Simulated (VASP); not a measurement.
# KBr (Fm-3m) in VASP: a series of runs, part 3 of 3

VASP 6.6.1. Earlier steps stand in the parts before.

### 5 Relaxation of cell and atoms, PBEsol

This run uses another cell than the first one, of 35.94 Å³/atom.

File INCAR:

```
SYSTEM = KBr
PREC = Accurate ; ENCUT = 600
EDIFF = 1E-6 ; ISMEAR = -1
SIGMA = 0.05 ; LREAL = .False.
LASPH = .True. ; NELM = 100
ALGO = Normal ; ISIF = 3
LWAVE = .False. ; LCHARG = .False.
GGA = PS ; IBRION = 2
NSW = 100 ; EDIFFG = -0.002
```

File KPOINTS:

```
Automatic mesh
0
Gamma
  12 12 12
  0 0 0
```

File POSCAR:

```
KBr
1.0
    0.0000000000      3.3000000000      3.3000000000
    3.3000000000      0.0000000000      3.3000000000
    3.3000000000      3.3000000000      0.0000000000
K Br
1 1
Direct
    0.0000000000      0.0000000000      0.0000000000
    0.5000000000      0.5000000000      0.5000000000
```

Potentials or basis: VASP PAW PBE potentials, release 64 (K_sv, Br).

Launch:

```
> cat potpaw_PBE.64/K_sv/POTCAR potpaw_PBE.64/Br/POTCAR > POTCAR
> mpirun -np 1 vasp_std > vasp.out
```

OUTCAR:

```text
SYSTEM = KBr
   PREC = Accurate
   ENCUT = 600
   EDIFF = 1E-6
   ISMEAR = -1
   LREAL = .False.
   LASPH = .True.
   NELM = 100
   ISIF = 3
   GGA = PS
   IBRION = 2
   NSW = 100
   EDIFFG = -0.002

 ion  position               nearest neighbor table
   1  0.000  0.000  0.000-   2 3.30   2 3.30   2 3.30   2 3.30   2 3.30   2 3.30
   2  0.500  0.500  0.500-   1 3.30   1 3.30   1 3.30   1 3.30   1 3.30   1 3.30

  LATTYP: Found a face centered cubic cell.
 ALAT       =     6.6000000000

  Lattice vectors:

 A1 = (   0.0000000000,   3.3000000000,   3.3000000000)
 A2 = (   3.3000000000,   0.0000000000,   3.3000000000)
 A3 = (   3.3000000000,   3.3000000000,   0.0000000000)

Analysis of symmetry for initial positions (statically):
=====================================================================
 Subroutine PRICEL returns:
 Original cell was already a primitive cell.

 Routine SETGRP: Setting up the symmetry group for a
 face centered cubic supercell.

 Subroutine GETGRP returns: Found 48 space group operations
 (whereof 48 operations were pure point group operations)
 out of a pool of 48 trial point group operations.

The static configuration has the point symmetry O_h .

Analysis of symmetry for dynamics (positions and initial velocities):
=====================================================================
 Subroutine PRICEL returns:
 Original cell was already a primitive cell.

 Routine SETGRP: Setting up the symmetry group for a
 face centered cubic supercell.

 Subroutine GETGRP returns: Found 48 space group operations
 (whereof 48 operations were pure point group operations)
 out of a pool of 48 trial point group operations.

The dynamic configuration has the point symmetry O_h .

 Subroutine INISYM returns: Found 48 space group operations
 (whereof 48 operations are pure point group operations),
 and found     1 'primitive' translations

----------------------------------------------------------------------------------------

                                     Primitive cell

  volume of cell :      71.8740

  direct lattice vectors                    reciprocal lattice vectors
     0.000000000  3.300000000  3.300000000    -0.151515152  0.151515152  0.151515152
     3.300000000  0.000000000  3.300000000     0.151515152 -0.151515152  0.151515152
     3.300000000  3.300000000  0.000000000     0.151515152  0.151515152 -0.151515152

  length of vectors
     4.666904756  4.666904756  4.666904756     0.262431941  0.262431941  0.262431941

  position of ions in fractional coordinates (direct lattice)
     0.000000000  0.000000000  0.000000000
     0.500000000  0.500000000  0.500000000

  ion indices of the primitive-cell ions
   primitive index   ion index
                 1           1
                 2           2

----------------------------------------------------------------------------------------

 KPOINTS: Automatic mesh

Automatic generation of k-mesh.
 Grid dimensions read from file:
 generate k-points for:   12   12   12

 Generating k-lattice:

  Cartesian coordinates                     Fractional coordinates (reciprocal lattice)
    -0.012626263  0.012626263  0.012626263     0.083333333  0.000000000  0.000000000
     0.012626263 -0.012626263  0.012626263     0.000000000  0.083333333  0.000000000
     0.012626263  0.012626263 -0.012626263     0.000000000  0.000000000  0.083333333

[... 51 lines left out ...]
   LNONCOLLINEAR =      F non collinear calculations
   LSORBIT =      F    spin-orbit coupling
   LASPH  =      T    aspherical Exc in radial PAW
   ENCUT  =  600.0 eV  44.10 Ry    6.64 a.u.   9.32  9.32  9.32*2*pi/ulx,y,z
   NELM   =    100;   NELMIN=  2; NELMDL= -5     # of ELM steps
   EDIFF  = 0.1E-05   stopping-criterion for ELM
   LREAL  =      F    real-space projection
   EDIFFG = -.2E-02   stopping-criterion for IOM
   NSW    =    100    number of steps for IOM
   IBRION =      2    ionic relax: 0-MD 1-quasi-New 2-CG
   NFREE  =      1    steps in history (QN), initial steepest desc. (CG)
   ISIF   =      3    stress and relaxation
   ISYM   =      2    0-nonsym 1-usesym 2-fastsym
   POTIM  = 0.5000    time-step for ionic-motion
   TEBEG  =    0.0;   TEEND  =   0.0 temperature during run
   PSTRESS=    0.0 pullay stress
   NELECT =      16.0000    total number of electrons
   NUPDOWN=      -1.0000    fix difference up-down
   EMIN   =  10.00;   EMAX   =-10.00  energy-range for DOS
   EFERMI =   0.00;   METHOD = LEGACY
   ISMEAR =    -1;   SIGMA  =   0.05  broadening in eV -4-tet -1-fermi 0-gaus
   EFERMI_NEDOS =   21; number of points for ismear=-14 and -15
   IALGO  =     38    algorithm
   IMIX   =      4    mixing-type and parameters
     AMIX     =   0.40;   BMIX     =  1.00
     AMIX_MAG =   1.60;   BMIX_MAG =  1.00
  volume/ion in A,a.u.               =      35.94       242.51
  Fermi-wavevector in a.u.,A,eV,Ry     =   0.992181  1.874950 13.393889  0.984423
  Thomas-Fermi vector in A             =   2.123975
   LORBIT       =      0    0 simple, 1 ext, 2 COOP (PROOUT), +10 PAW based schemes
   GGA     = PS    functional components
   LHFCALC =     F    Hartree Fock is set to
   AEXX    =    0.0000 exact exchange contribution
   IVDW    =     0    specifies the selected vdW correction
   LEPSILON=     F    determine dielectric tensor
   LRPA    =     F    only Hartree local field effects (RPA)
 conjugate gradient relaxation of ions
 non-spin polarized calculation
  energy-cutoff  :      600.00
  volume of cell :       71.87
 maximum number of plane-waves:      2424
 NGX is ok and might be reduce to    40

--------------------------------------- Ionic step        1  -------------------------------------------

 number of electron      16.0000000 magnetization

 Free energy of the ion-electron system (eV)
  ---------------------------------------------------
  ext. energy  EPLUGINS =         0.00000000
  ---------------------------------------------------
  free energy    TOTEN  =        -6.45886312 eV

  energy without entropy =       -6.45886312  energy(sigma->0) =       -6.45886312

------------------------ aborting loop because EDIFF is reached ----------------------------------------

  FORCE on cell =-STRESS in cart. coord.  units (eV):
  Direction    XX          YY          ZZ          XY          YZ          ZX
  --------------------------------------------------------------------------------------
  -------------------------------------------------------------------------------------
  Total       -0.1227112     -0.1227112     -0.1227112      0.0000000      0.0000000      0.0000000
  in kB       -2.7354127     -2.7354127     -2.7354127      0.0000000      0.0000000      0.0000000
  external PRESSURE =      -2.7354127 kB  Pullay stress =       0.0000000 kB
[... 239 lines left out ...]
--------------------------------------- Ionic step        8  -------------------------------------------

 number of electron      16.0000001 magnetization

 Free energy of the ion-electron system (eV)
  ---------------------------------------------------
  ext. energy  EPLUGINS =         0.00000000
  ---------------------------------------------------
  free energy    TOTEN  =        -6.46003998 eV

  energy without entropy =       -6.46003998  energy(sigma->0) =       -6.46003998

 E-fermi :  -0.6282     XC(G=0):  -7.6228

 val. band max:       -1.7541242120   @ k =   0.0000   0.0000   0.0000
 cond. band min:       2.5693436722   @ k =   0.0000   0.0000   0.0000
 fundamental gap:      4.3234678842
 Fermi energy:        -0.6282371446

 k-point     1 :       0.0000    0.0000    0.0000
  band No.  band energies     occupation
      1     -29.3279      2.00000
      2     -14.0842      2.00000
      3     -12.8723      2.00000
      4     -12.8723      2.00000
      5     -12.8723      2.00000
      6      -1.7541      2.00000
      7      -1.7541      2.00000
      8      -1.7541      2.00000
      9       2.5693      0.00000
     10       5.7749      0.00000
     11       5.7749      0.00000
     12       5.7749      0.00000
[... 331 lines left out ...]
 k-point    24 :      -0.4167    0.1667    0.0000
  band No.  band energies     occupation
      1     -29.3209      2.00000
      2     -14.1999      2.00000
      3     -12.9031      2.00000
      4     -12.8831      2.00000
      5     -12.6835      2.00000
      6      -2.8562      2.00000
      7      -2.2032      2.00000
      8      -2.1163      2.00000
      9       5.0049      0.00000
     10       6.1687      0.00000
     11       7.3257      0.00000
     12       7.8066      0.00000

 [... further k-points ...]

------------------------ aborting loop because EDIFF is reached ----------------------------------------

  FORCE on cell =-STRESS in cart. coord.  units (eV):
  Direction    XX          YY          ZZ          XY          YZ          ZX
  --------------------------------------------------------------------------------------
  -------------------------------------------------------------------------------------
  Total        0.0036977      0.0036977      0.0036977     -0.0000000     -0.0000000      0.0000000
  in kB        0.0839494      0.0839494      0.0839494     -0.0000000     -0.0000000      0.0000000
  external PRESSURE =       0.0839494 kB  Pullay stress =       0.0000000 kB
[... 17 lines left out ...]
  FREE ENERGIE OF THE ION-ELECTRON SYSTEM (eV)
  ---------------------------------------------------
  free  energy   TOTEN  =        -6.4600399797 eV

  energy  without entropy=       -6.4600399797  energy(sigma->0) =       -6.46003998

 reached required accuracy - stopping structural energy minimisation
```

OSZICAR:

```text
N       E                     dE             d eps       ncg     rms          rms(c)
DAV:   1     0.111032036454E+03    0.11103E+03   -0.75304E+03  1728   0.130E+03
DAV:   2     0.116324925931E+01   -0.10987E+03   -0.10205E+03  2072   0.280E+02
DAV:   3    -0.631433488883E+01   -0.74776E+01   -0.74345E+01  2204   0.673E+01
DAV:   4    -0.662352341305E+01   -0.30919E+00   -0.30879E+00  3160   0.118E+01
[... 58 lines left out ...]
       N       E                     dE             d eps       ncg     rms          rms(c)
DAV:   1    -0.646009184360E+01   -0.50746E-04   -0.11400E-03  1864   0.336E-01    0.449E-02
DAV:   2    -0.646005042399E+01    0.41420E-04   -0.91339E-05  2268   0.890E-02    0.176E-02
DAV:   3    -0.646004035515E+01    0.10069E-04   -0.34489E-05  3104   0.484E-02    0.136E-02
DAV:   4    -0.646003997971E+01    0.37544E-06   -0.50223E-07  1548   0.593E-03
   8 F= -.64600400E+01 E0= -.64600400E+01  d E =0.710673E-06
```

CONTCAR:

```text
KBr
   1.00000000000000
    -0.0000000000000000    3.2799200438416323    3.2799200438416323
     3.2799200438416323    0.0000000000000000    3.2799200438416323
     3.2799200438416323    3.2799200438416323    0.0000000000000000
  K               Br
     1     1
Direct
     0.0000000000000000    0.0000000000000000    0.0000000000000000
     0.5000000000000000    0.5000000000000000    0.5000000000000000

  0.00000000E+00  0.00000000E+00  0.00000000E+00
  0.00000000E+00  0.00000000E+00  0.00000000E+00
```

Wall time 9.8 min (1 thread of AMD EPYC 9755, shared host); peak memory 0.26 GiB.

What came out:

```yaml
Free_energy: -6.4600 eV
Relaxed_volume: 35.28 Å³/atom
Relaxed_cell: a = 4.639 Å, b = 4.639 Å, c = 4.639 Å, α = 60.00°, β = 60.00°, γ = 60.00°
Space_group_after_relaxing_to_0.1_Å: Fm-3m (No. 225)
Energy_gained_by_relaxing: 0.6 meV/atom
Ionic_steps: 8
Pressure_after_relaxing: 0.0 GPa
Band_gap_on_the_k_mesh: 4.32 eV
```

Step by step:
| step | energy change (eV) | largest force (eV/Å) | pressure (GPa) | volume (Å³) |
| --- | --- | --- | --- | --- |
| 1 | 0.0000 | 0.0000 | -0.27 | 71.87 |
| 2 | -0.0008 | 0.0000 | -0.14 | 71.24 |
| 3 | -0.0011 | 0.0000 | -0.05 | 70.80 |
| 4 | -0.0009 | 0.0000 | 0.14 | 69.94 |
| 5 | -0.0012 | 0.0000 | -0.02 | 70.57 |
| 6 | -0.0012 | 0.0000 | 0.02 | 70.47 |
| 7 | -0.0012 | 0.0000 | 0.02 | 70.52 |
| 8 | -0.0012 | 0.0000 | 0.01 | 70.57 |

Final structure:
```
CELL_PARAMETERS angstrom
0.00000 3.27992 3.27992
3.27992 0.00000 3.27992
3.27992 3.27992 0.00000
ATOMIC_POSITIONS crystal
K 0.00000 0.00000 0.00000
Br 0.50000 0.50000 0.50000
```

Levels at points of the mesh, in eV from the valence-band top:
```csv
k point,band 6,band 7,band 8,band 9,band 10,band 11
"(0.00, 0.00, 0.00)",0.00,0.00,0.00,4.32,7.53,7.53
"(0.50, 0.00, 0.00)",-1.25,-0.36,-0.36,6.47,8.19,9.77
"(0.50, 0.50, 0.00)",-0.85,-0.30,-0.30,5.72,7.15,9.36
```

Caveat: the PAW data sets were made with another functional, which shifts forces and pressure a little.

### 6 The runs side by side

| task | cell | k mesh | cutoff (eV) | smearing | gap on the mesh (eV) | pressure (GPa) |
| --- | --- | --- | --- | --- | --- | --- |
| relaxation of cell and atoms | relaxed to 10 GPa from a = 4.631 Å, angles 60.0°, 2 atoms | 6 × 6 × 6 | 600 | gaussian 0.01 eV | 5.05 | 10.0 |
| relaxation of cell and atoms | relaxed to 15 GPa from a = 4.631 Å, angles 60.0°, 2 atoms | 6 × 6 × 6 | 600 | gaussian 0.01 eV | 4.80 | 15.0 |
| single point | a = 4.631 Å, angles 60.0°, 2 atoms | 12 × 12 × 12 | 520 | fermi-dirac 0.05 eV | 4.34 | 0.1 |
| relaxation of cell and atoms | relaxed from a = 4.667 Å, angles 60.0°, 2 atoms | 12 × 12 × 12 | 600 | fermi-dirac 0.05 eV | 4.32 | 0.0 |

Alike in all rows: level PBEsol; potentials or basis VASP PAW PBE potentials, release 64 (K_sv, Br); no spin polarisation.

Caveats: the PAW data sets were made with another functional, which shifts forces and pressure a little; the cell is relaxed towards a set pressure, so the run minimises the enthalpy, not the energy (at least some runs); the volume moved by over 15 % at a fixed basis, so the end points are rough (at least some runs).

Total energies depend on the potentials used, so only differences within one code and one set of settings carry meaning.
